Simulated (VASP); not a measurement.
# BP (hm.eB) (Imm2) in VASP: a series of runs, part 2 of 2

VASP 6.6.1. The steps go on from the part before.

## 3. Single point, PBE

This run uses another cell than the first one, of 11.39 Å³/atom, 0.990 times its volume.

The input, INCAR:

```
PREC = Accurate ; ENCUT = 500
EDIFF = 1E-6 ; ISMEAR = 0
SIGMA = 0.02 ; LREAL = False
LASPH = True ; NELM = 120
ALGO = Normal ; ISIF = 2
LWAVE = False ; LCHARG = True
GGA = PE ; LELF = True
LVHAR = True ; NBANDS = 16
GGA_COMPAT = False
```

The input, KPOINTS:

```
Automatic mesh
0
Gamma
  8 6 8
```

The input, POSCAR:

```
BP
1.0
    3.1564802706      0.0000000000      0.0000000000
    0.0000000000      4.4639371588      0.0000000000
    0.0000000000      0.0000000000      3.2327462244
B P
2 2
Direct
    0.0000000000     -0.0011427559      0.0000060500
    0.5000000000      0.4988572441      0.5000060500
    0.5000000000      0.2511427559      0.0000060500
    0.0000000000      0.7511427559      0.5000060500
```

Potentials or basis: VASP PAW PBE potentials, release 64 (B, P).

Launch:

```console
$ cat potpaw_PBE.64/B/POTCAR potpaw_PBE.64/P/POTCAR > POTCAR
$ mpirun -np 1 vasp_std > vasp.out
```

OUTCAR:

```text
PREC = Accurate
   ENCUT = 500
   EDIFF = 1E-6
   ISMEAR = 0
   LREAL = False
   LASPH = True
   NELM = 120
   ISIF = 2
   GGA = PE

 ion  position               nearest neighbor table
   1  0.000  0.999  0.000-   3 1.94   3 1.94   4 1.96   4 1.96
   2  0.500  0.499  0.500-   4 1.94   4 1.94   3 1.96   3 1.96
   3  0.500  0.251  0.000-   1 1.94   1 1.94   2 1.96   2 1.96
   4  0.000  0.751  0.500-   2 1.94   2 1.94   1 1.96   1 1.96

  LATTYP: Found a simple orthorhombic cell.
[... 671 lines left out ...]
     15      15.4542      0.00000
     16      17.9866      0.00000

 [... further k-points ...]
[... 5 lines left out ...]
  --------------------------------------------------------------------------------------
  -------------------------------------------------------------------------------------
  Total        2.5505980      2.1068066     -0.0755437      0.0000000      0.0000000      0.0000000
  in kB       89.7139205     74.1041442     -2.6571506      0.0000000      0.0000000      0.0000000
  external PRESSURE =      53.7203047 kB  Pullay stress =       0.0000000 kB

 VOLUME and BASIS-vectors are now :
 -----------------------------------------------------------------------------
  energy-cutoff  :      500.00
  volume of cell :       45.55
      direct lattice vectors                 reciprocal lattice vectors
     3.156480271  0.000000000  0.000000000     0.316808570  0.000000000  0.000000000
     0.000000000  4.463937159  0.000000000     0.000000000  0.224017490  0.000000000
     0.000000000  0.000000000  3.232746224     0.000000000  0.000000000  0.309334520

 POSITION                                       TOTAL-FORCE (eV/Angst)
 -----------------------------------------------------------------------------------
      0.00000      4.45884      0.00002         0.000000      0.001285     -0.000000
      1.57824      2.22687      1.61639         0.000000      0.001285     -0.000000
      1.57824      1.12109      0.00002         0.000000     -0.001285      0.000000
      0.00000      3.35305      1.61639         0.000000     -0.001285      0.000000
 -----------------------------------------------------------------------------------
    total drift:                               -0.000000      0.000101     -0.000000

  FREE ENERGIE OF THE ION-ELECTRON SYSTEM (eV)
  ---------------------------------------------------
  free  energy   TOTEN  =       -25.8171587510 eV

  energy  without entropy=      -25.8171587510  energy(sigma->0) =      -25.81715875
```

It took 94 s on 1 thread of Intel Xeon 8259CL, shared host; peak memory 0.19 GiB.

What came out:

```yaml
Free_energy: -25.8172 eV
Pressure: 5.4 GPa
Band_gap_on_the_k_mesh: 0.96 eV
```

Stress tensor (GPa, compression positive):
```
 8.97  0.00  0.00
 0.00  7.41  0.00
 0.00  0.00 -0.27
```

Levels at points of the mesh, in eV from the valence-band top:
| k point | band 6 | band 7 | band 8 | band 9 | band 10 | band 11 |
| --- | --- | --- | --- | --- | --- | --- |
| (0.00, 0.00, 0.00) | -0.22 | 0.00 | 0.00 | 0.98 | 1.59 | 3.20 |
| (0.50, 0.00, 0.00) | -5.33 | -2.25 | -2.25 | 3.55 | 3.55 | 6.29 |
| (0.00, 0.50, 0.00) | -3.12 | -2.75 | -2.75 | 1.63 | 1.63 | 4.91 |
| (0.50, 0.50, 0.00) | -2.05 | -1.84 | -1.84 | 3.64 | 3.64 | 4.45 |
| (0.00, 0.00, 0.50) | -5.42 | -2.01 | -2.01 | 3.87 | 3.87 | 6.50 |
| (0.50, 0.00, 0.50) | -4.25 | -4.22 | -4.22 | 1.25 | 1.25 | 1.62 |
| (0.00, 0.50, 0.50) | -1.82 | -1.73 | -1.73 | 4.03 | 4.03 | 4.71 |
| (0.50, 0.50, 0.50) | -5.89 | -5.71 | -5.71 | 5.38 | 5.38 | 6.90 |

A k mesh can miss the band edges. A hybrid or GW would open this gap; PBE tends to underestimate it.

## 4. Single point, PBE

The input, INCAR:

```
PREC = Accurate
ENCUT = 500
EDIFF = 1E-6
ISMEAR = 0
SIGMA = 0.02
LREAL = F
LASPH = T
NELM = 120
ALGO = Normal
ISIF = 2
LWAVE = F
LCHARG = T
GGA = PE
LELF = T
LVHAR = T
NBANDS = 16
GGA_COMPAT = F
```

The input, KPOINTS:

```
regular mesh
0
Gamma
  8 6 8
```

The input, POSCAR:

```
BP
1.0
    3.1564802706      0.0000000000      0.0000000000
    0.0000000000      4.4639371588      0.0000000000
    0.0000000000      0.0000000000      3.2644825092
B P
2 2
Direct
    0.0000000000      0.0000000000      0.0000000000
    0.5000000000      0.5000000000      0.5000121000
    0.5000000000      0.2500000000      0.0000000000
    0.0000000000      0.7500000000      0.5000121000
```

Potentials or basis: VASP PAW PBE potentials, release 64 (B, P).

Launch:

```console
$ cat potpaw_PBE.64/B/POTCAR potpaw_PBE.64/P/POTCAR > POTCAR
$ mpirun -np 1 vasp_std > vasp.out
```

OUTCAR:

```text
PREC = Accurate
   ENCUT = 500
   EDIFF = 1E-6
   ISMEAR = 0
   LREAL = F
   LASPH = T
   NELM = 120
   ISIF = 2
   GGA = PE

 ion  position               nearest neighbor table
   1  0.000  0.000  0.000-   3 1.93   3 1.93   4 1.98   4 1.98
   2  0.500  0.500  0.500-   4 1.93   4 1.93   3 1.98   3 1.98
   3  0.500  0.250  0.000-   1 1.93   1 1.93   2 1.98   2 1.98
   4  0.000  0.750  0.500-   2 1.93   2 1.93   1 1.98   1 1.98

  LATTYP: Found a simple orthorhombic cell.
 ALAT       =     3.1564802706
[... 650 lines left out ...]
     15      15.2287      0.00000
     16      17.8931      0.00000

 [... further k-points ...]
[... 5 lines left out ...]
  --------------------------------------------------------------------------------------
  -------------------------------------------------------------------------------------
  Total        2.7338699      1.8984277     -1.3695085      0.0000000      0.0000000      0.0000000
  in kB       95.2254263     66.1255278    -47.7023556      0.0000000      0.0000000      0.0000000
  external PRESSURE =      37.8828662 kB  Pullay stress =       0.0000000 kB

 VOLUME and BASIS-vectors are now :
 -----------------------------------------------------------------------------
  energy-cutoff  :      500.00
  volume of cell :       46.00
      direct lattice vectors                 reciprocal lattice vectors
     3.156480271  0.000000000  0.000000000     0.316808570  0.000000000  0.000000000
     0.000000000  4.463937159  0.000000000     0.000000000  0.224017490  0.000000000
     0.000000000  0.000000000  3.264482509     0.000000000  0.000000000  0.306327265

 POSITION                                       TOTAL-FORCE (eV/Angst)
 -----------------------------------------------------------------------------------
      0.00000      0.00000      0.00000         0.000000     -0.273005      0.000515
      1.57824      2.23197      1.63228         0.000000     -0.273005     -0.000515
      1.57824      1.11598      0.00000         0.000000      0.273005      0.000570
      0.00000      3.34795      1.63228         0.000000      0.273005     -0.000570
 -----------------------------------------------------------------------------------
    total drift:                               -0.000000      0.000051      0.000000

  FREE ENERGIE OF THE ION-ELECTRON SYSTEM (eV)
  ---------------------------------------------------
  free  energy   TOTEN  =       -25.8074150627 eV

  energy  without entropy=      -25.8074150627  energy(sigma->0) =      -25.80741506
```

OSZICAR:

```text
N       E                     dE             d eps       ncg     rms          rms(c)
DAV:   1     0.299357261174E+02    0.29936E+02   -0.69365E+03  3200   0.877E+02
DAV:   2    -0.252055498779E+02   -0.55141E+02   -0.50065E+02  4512   0.150E+02
DAV:   3    -0.272835151794E+02   -0.20780E+01   -0.20675E+01  4344   0.273E+01
DAV:   4    -0.272975411929E+02   -0.14026E-01   -0.14024E-01  3840   0.271E+00
DAV:   5    -0.272976955491E+02   -0.15436E-03   -0.15435E-03  4328   0.278E-01    0.104E+01
DAV:   6    -0.260093890884E+02    0.12883E+01   -0.12902E+00  4088   0.721E+00    0.581E+00
DAV:   7    -0.258219345381E+02    0.18745E+00   -0.43603E-01  4264   0.381E+00    0.171E+00
DAV:   8    -0.258065029364E+02    0.15432E-01   -0.42299E-02  3888   0.131E+00    0.295E-01
DAV:   9    -0.258070753053E+02   -0.57237E-03   -0.25117E-03  4096   0.328E-01    0.117E-01
DAV:  10    -0.258073655344E+02   -0.29023E-03   -0.34201E-04  3800   0.113E-01    0.401E-02
DAV:  11    -0.258074129534E+02   -0.47419E-04   -0.50778E-05  4088   0.449E-02    0.368E-02
DAV:  12    -0.258074146767E+02   -0.17234E-05   -0.47957E-06  3712   0.133E-02    0.424E-03
DAV:  13    -0.258074150627E+02   -0.38602E-06   -0.12852E-06  2936   0.720E-03
   1 F= -.25807415E+02 E0= -.25807415E+02  d E =-.200300E-32
```

stdout:

```text
POSCAR found type information on POSCAR B P
 POSCAR found :  2 types and       4 ions
 scaLAPACK will be used
 LDA part: xc-table for (Slater+PW92), standard interpolation
 POSCAR, INCAR and KPOINTS ok, starting setup
 FFT: planning ... GRIDC
 FFT: planning ... GRID_SOFT
 FFT: planning ... GRID
 WAVECAR not read
 entering main loop
```

It took 78 s on 1 thread of Intel Xeon 8259CL, shared host; peak memory 0.19 GiB.

Results:

- Free energy: -25.8074 eV
- Pressure: 3.8 GPa
- Largest force: 0.273 eV/Å
- Band gap on the k mesh: 0.89 eV

Forces on the atoms (eV/Å):
```
B    0.000 -0.273  0.001
B    0.000 -0.273 -0.001
P    0.000  0.273  0.001
P    0.000  0.273 -0.001
```

Stress tensor (GPa, compression positive):
```
 9.52  0.00  0.00
 0.00  6.61  0.00
 0.00  0.00 -4.77
```

A k mesh can miss the band edges. Expect the measured gap to be larger: semilocal functionals such as PBE lack the derivative discontinuity.

## 5. Summary

| cell | k mesh | smearing | gap on the mesh (eV) | pressure (GPa) | largest force (eV/Å) |
| --- | --- | --- | --- | --- | --- |
| a = 3.156, b = 4.464, c = 3.264 Å, 4 atoms | 6 × 4 × 6 | gaussian 0.1 eV | 0.89 | 3.8 | 0.27 |
| a = 3.156, b = 4.464, c = 3.233 Å, 4 atoms | 8 × 6 × 8 | gaussian 0.02 eV | 0.96 | 5.4 | - |
| a = 3.156, b = 4.464, c = 3.264 Å, 4 atoms | 8 × 6 × 8 | gaussian 0.02 eV | 0.89 | 3.8 | 0.27 |

Alike in all rows: task single point; level PBE; potentials or basis VASP PAW PBE potentials, release 64 (B, P); no spin polarisation; cutoff (eV) 500.

Total energies depend on the potentials used, so only differences within one code and one set of settings carry meaning.
